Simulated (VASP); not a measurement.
# BAs (P1) in VASP: single point with PBE

Aim: the single point of BAs with PBE.

All numbers are computed with VASP 6.6.1; they aren't measurements. Logs are shortened: lines on timing, memory, paths and dates and some standing lists are left out, and cuts for length are marked.

**1. The cell of the first run**

The typed cell holds 16 atoms: a = 6.677 Å, b = 6.677 Å, c = 6.677 Å, α = 60.00°, β = 60.00°, γ = 60.00°.

**2. Single point, PBE**

Input file INCAR:

```
  ALGO = Normal
  EDIFF = 1E-6
  ENCUT = 420
  GGA = PE
  GGA_COMPAT = F
  ISIF = 2
  ISMEAR = -1
  ISYM = -1
  LASPH = T
  LCHARG = T
  LELF = T
  LREAL = Auto
  LVHAR = T
  LWAVE = F
  NBANDS = 46
  NELM = 120
  PREC = Accurate
  SIGMA = 0.02
```

Input file KPOINTS:

```
explicit points
4
Reciprocal
  0.25000000   0.25000000   0.25000000 2
  0.25000000   0.25000000   0.75000000 2
  0.25000000   0.75000000   0.25000000 2
  0.25000000   0.75000000   0.75000000 2
```

Input file POSCAR:

```
BAs
1.0
    4.7213960000      0.0000000000      4.7213960000
    4.7213960000      4.7213960000      0.0000000000
    0.0000000000      4.7213960000      4.7213960000
B As
8 8
Direct
   -0.0057471350      0.0148442325     -0.0098327910
   -0.0001970815      0.4980616962     -0.0055537599
    0.4966326697      0.0018199067      0.0125910853
    0.5002872032      0.5030029254      0.0006523494
    0.0043471253     -0.0001208329      0.4890819368
    0.0033052724      0.5015295264      0.4836879813
    0.4962275988      0.0028936357      0.5143843050
    0.4984110632      0.4982403509      0.5134741928
    0.3737822458      0.3790425544      0.3798537551
    0.3786097375      0.8747873510      0.3856413442
    0.8761536842      0.3695340319      0.3743266822
    0.8686225430      0.8815477456      0.3634469551
    0.3733170232      0.3736332432      0.8795247211
    0.3670114729      0.8767306322      0.8927475052
    0.8768329325      0.3848943194      0.8584500220
    0.8756576445      0.8723274853      0.8733591717
```

Potentials or basis: VASP PAW PBE potentials, release 64 (B, As).

Started as:

```
> cat potpaw_PBE.64/B/POTCAR potpaw_PBE.64/As/POTCAR > POTCAR
> mpirun -np 1 vasp_std > vasp.out
```

OUTCAR:

```text
EDIFF = 1E-6
   ENCUT = 420
   GGA = PE
   ISIF = 2
   ISMEAR = -1
   ISYM = -1
   LASPH = T
   LREAL = Auto
   NELM = 120
   PREC = Accurate

 ion  position               nearest neighbor table
   1  0.994  0.015  0.990-  15 2.02  12 2.04  14 2.04  16 2.06
   2  1.000  0.498  0.994-  15 2.03  13 2.04  16 2.04  11 2.07
   3  0.497  0.002  0.013-  13 2.03  10 2.03  14 2.04  16 2.07
   4  0.500  0.503  0.001-  14 2.04  15 2.06  13 2.06   9 2.07
   5  0.004  1.000  0.489-  11 2.02  10 2.05  12 2.07  16 2.10
   6  0.003  0.502  0.484-  11 2.01   9 2.02  15 2.04  12 2.07
[... 8 lines left out ...]
  15  0.877  0.385  0.858-   1 2.02   2 2.03   6 2.04   4 2.06
  16  0.876  0.872  0.873-   2 2.04   1 2.06   3 2.07   5 2.10

IMPORTANT INFORMATION: All symmetrisations will be switched off!
NOSYMM: (Re-)initialisation of all symmetry stuff for point group C_1.

----------------------------------------------------------------------------------------

                                     Primitive cell

  volume of cell :     210.4948

  direct lattice vectors                    reciprocal lattice vectors
     4.721396000  0.000000000  4.721396000     0.105900882 -0.105900882  0.105900882
     4.721396000  4.721396000  0.000000000     0.105900882  0.105900882 -0.105900882
     0.000000000  4.721396000  4.721396000    -0.105900882  0.105900882  0.105900882

  length of vectors
     6.677062257  6.677062257  6.677062257     0.183425708  0.183425708  0.183425708

  position of ions in fractional coordinates (direct lattice)
     0.994252865  0.014844233  0.990167209
     0.999802919  0.498061696  0.994446240
     0.496632670  0.001819907  0.012591085
     0.500287203  0.503002925  0.000652349
     0.004347125  0.999879167  0.489081937
     0.003305272  0.501529526  0.483687981
[... 8 lines left out ...]
     0.876832933  0.384894319  0.858450022
     0.875657645  0.872327485  0.873359172

  ion indices of the primitive-cell ions
   primitive index   ion index
                 1           1
                 2           2
                 3           3
                 4           4
                 5           5
                 6           6
[... 8 lines left out ...]
                15          15
                16          16

----------------------------------------------------------------------------------------

[... 31 lines left out ...]
   LREAL  =      T    real-space projection
   EDIFFG = 0.1E-04   stopping-criterion for IOM
   NSW    =      0    number of steps for IOM
   IBRION =     -1    ionic relax: 0-MD 1-quasi-New 2-CG
   NFREE  =      0    steps in history (QN), initial steepest desc. (CG)
   ISIF   =      2    stress and relaxation
   ISYM   =     -1    0-nonsym 1-usesym 2-fastsym
   POTIM  = 0.5000    time-step for ionic-motion
   TEBEG  =    0.0;   TEEND  =   0.0 temperature during run
   PSTRESS=    0.0 pullay stress
   NELECT =      64.0000    total number of electrons
   NUPDOWN=      -1.0000    fix difference up-down
   EMIN   =  10.00;   EMAX   =-10.00  energy-range for DOS
   EFERMI =   0.00;   METHOD = LEGACY
   ISMEAR =    -1;   SIGMA  =   0.02  broadening in eV -4-tet -1-fermi 0-gaus
   EFERMI_NEDOS =   21; number of points for ismear=-14 and -15
   IALGO  =     38    algorithm
   IMIX   =      4    mixing-type and parameters
     AMIX     =   0.40;   BMIX     =  1.00
     AMIX_MAG =   1.60;   BMIX_MAG =  1.00
  volume/ion in A,a.u.               =      13.16        88.78
  Fermi-wavevector in a.u.,A,eV,Ry     =   1.100832  2.080271 16.487964  1.211831
  Thomas-Fermi vector in A             =   2.237250
   LORBIT       =      0    0 simple, 1 ext, 2 COOP (PROOUT), +10 PAW based schemes
   GGA     = PE    functional components
   LHFCALC =     F    Hartree Fock is set to
   AEXX    =    0.0000 exact exchange contribution
   IVDW    =     0    specifies the selected vdW correction
   LEPSILON=     F    determine dielectric tensor
   LRPA    =     F    only Hartree local field effects (RPA)
 non-spin polarized calculation
  energy-cutoff  :      420.00
  volume of cell :      210.49
 maximum number of plane-waves:      4111
 NGX is ok and might be reduce to    48
   NGX = 23   NGY = 23   NGZ = 23

 number of electron      64.0000000 magnetization

 Free energy of the ion-electron system (eV)
  ---------------------------------------------------
  ext. energy  EPLUGINS =         0.00000000
  ---------------------------------------------------
  free energy    TOTEN  =       -90.72620462 eV

  energy without entropy =      -90.72620462  energy(sigma->0) =      -90.72620462

 E-fermi :   6.5783     XC(G=0): -10.7401

 val. band max:        6.1043603355   @ k =   0.2500   0.2500   0.2500
 cond. band min:       8.0461110375   @ k =   0.2500   0.2500   0.2500
 fundamental gap:      1.9417507020
 Fermi energy:         6.5782984583

 k-point     1 :       0.2500    0.2500    0.2500
  band No.  band energies     occupation
      1      -8.9470      2.00000
      2      -7.0279      2.00000
      3      -6.1769      2.00000
      4      -6.1081      2.00000
      5      -6.0580      2.00000
      6      -5.3154      2.00000
[... 177 lines left out ...]
     43      11.6066      0.00000
     44      11.6596      0.00000
 [bands above 44 left out]

------------------------ aborting loop because EDIFF is reached ----------------------------------------

  FORCE on cell =-STRESS in cart. coord.  units (eV):
  Direction    XX          YY          ZZ          XY          YZ          ZX
  --------------------------------------------------------------------------------------
  -------------------------------------------------------------------------------------
  Total       11.9397717     11.6114347     11.6409632     -1.6200653     -2.3202877     -2.0220003
  in kB       90.8793736     88.3802422     88.6049983    -12.3311004    -17.6608309    -15.3904220
  external PRESSURE =      89.2882047 kB  Pullay stress =       0.0000000 kB

 VOLUME and BASIS-vectors are now :
 -----------------------------------------------------------------------------
  energy-cutoff  :      420.00
  volume of cell :      210.49
      direct lattice vectors                 reciprocal lattice vectors
     4.721396000  0.000000000  4.721396000     0.105900882 -0.105900882  0.105900882
     4.721396000  4.721396000  0.000000000     0.105900882  0.105900882 -0.105900882
     0.000000000  4.721396000  4.721396000    -0.105900882  0.105900882  0.105900882

 POSITION                                       TOTAL-FORCE (eV/Angst)
 -----------------------------------------------------------------------------------
      4.76435      4.74506      9.36923        -0.516488     -0.335257      0.224229
      7.07201      7.04672      9.41564         0.013260      0.443317      0.232955
      2.35339      0.06804      2.40425         0.161271     -0.524952      0.221321
      4.73693      2.37796      2.36513        -0.177453      0.117980      0.158337
      4.74135      7.02998      2.32967        -0.712915      0.231383      0.491366
      2.38352      4.65160      2.29929         0.264534      0.748378      0.040249
[... 8 lines left out ...]
      5.95711      5.87032      8.19296        -0.349962      0.322010     -0.104181
      8.25293      8.24208      8.25780         0.375205      0.037791     -0.515875
 -----------------------------------------------------------------------------------
    total drift:                                0.000222     -0.006647     -0.007303

  FREE ENERGIE OF THE ION-ELECTRON SYSTEM (eV)
  ---------------------------------------------------
  free  energy   TOTEN  =       -90.7262046161 eV

  energy  without entropy=      -90.7262046161  energy(sigma->0) =      -90.72620462
```

OSZICAR:

```text
N       E                     dE             d eps       ncg     rms          rms(c)
DAV:   1     0.182445083702E+03    0.18245E+03   -0.23917E+04   368   0.103E+03
DAV:   2    -0.806457075395E+02   -0.26309E+03   -0.24825E+03   462   0.183E+02
DAV:   3    -0.961279098955E+02   -0.15482E+02   -0.15306E+02   480   0.445E+01
DAV:   4    -0.963680720765E+02   -0.24016E+00   -0.23930E+00   480   0.542E+00
DAV:   5    -0.963717170661E+02   -0.36450E-02   -0.36411E-02   450   0.640E-01    0.147E+01
DAV:   6    -0.913063624691E+02    0.50654E+01   -0.10688E+01   418   0.102E+01    0.735E+00
DAV:   7    -0.907836171294E+02    0.52275E+00   -0.18698E+00   488   0.429E+00    0.267E+00
DAV:   8    -0.907224859564E+02    0.61131E-01   -0.15714E-01   458   0.145E+00    0.486E-01
DAV:   9    -0.907248450308E+02   -0.23591E-02   -0.10436E-02   464   0.387E-01    0.172E-01
DAV:  10    -0.907260640459E+02   -0.12190E-02   -0.22948E-03   466   0.165E-01    0.498E-02
DAV:  11    -0.907262068808E+02   -0.14283E-03   -0.26372E-04   448   0.680E-02    0.339E-02
DAV:  12    -0.907262052603E+02    0.16205E-05   -0.10598E-05   472   0.137E-02    0.110E-02
DAV:  13    -0.907262046161E+02    0.64416E-06   -0.37407E-06   416   0.686E-03
   1 F= -.90726205E+02 E0= -.90726205E+02  d E =-.128106E-10
```

stdout:

```text
POSCAR found type information on POSCAR B As
 POSCAR found :  2 types and      16 ions
 scaLAPACK will be used
 LDA part: xc-table for (Slater+PW92), standard interpolation
 POSCAR, INCAR and KPOINTS ok, starting setup
 FFT: planning ... GRIDC
 FFT: planning ... GRID_SOFT
 FFT: planning ... GRID
 WAVECAR not read
 entering main loop
```

It took 45 s on 1 thread of Intel Xeon 6975P-C (Granite Rapids), shared host; peak memory 0.29 GiB.

What came out:

| Property | Result |
| --- | --- |
| Free energy | -90.7262 eV |
| Pressure | 8.9 GPa |
| Largest force | 0.896 eV/Å |
| Band gap on the k mesh | 1.94 eV |

Forces in eV/Å, atoms in the order of the input:
```
B   -0.516 -0.335  0.224
B    0.013  0.443  0.233
B    0.161 -0.525  0.221
B   -0.177  0.118  0.158
B   -0.713  0.231  0.491
B    0.265  0.748  0.040
B   -0.003  0.014 -0.137
B    0.464 -0.584 -0.474
As   0.215 -0.501  0.066
As  -0.307 -0.010 -0.283
As   0.054 -0.168 -0.662
As   0.143  0.267  0.746
As  -0.050  0.495  0.362
As   0.426 -0.554 -0.367
As  -0.350  0.322 -0.104
As   0.375  0.038 -0.516
```

Stress tensor (GPa, compression positive):
```
 9.09 -1.23 -1.54
-1.23  8.84 -1.77
-1.54 -1.77  8.86
```

Caveat: the cell stands under pressure; the atoms stand as in a frame of molecular dynamics; a shifted mesh leaves out Γ, where band edges can lie. A k mesh can miss the band edges.
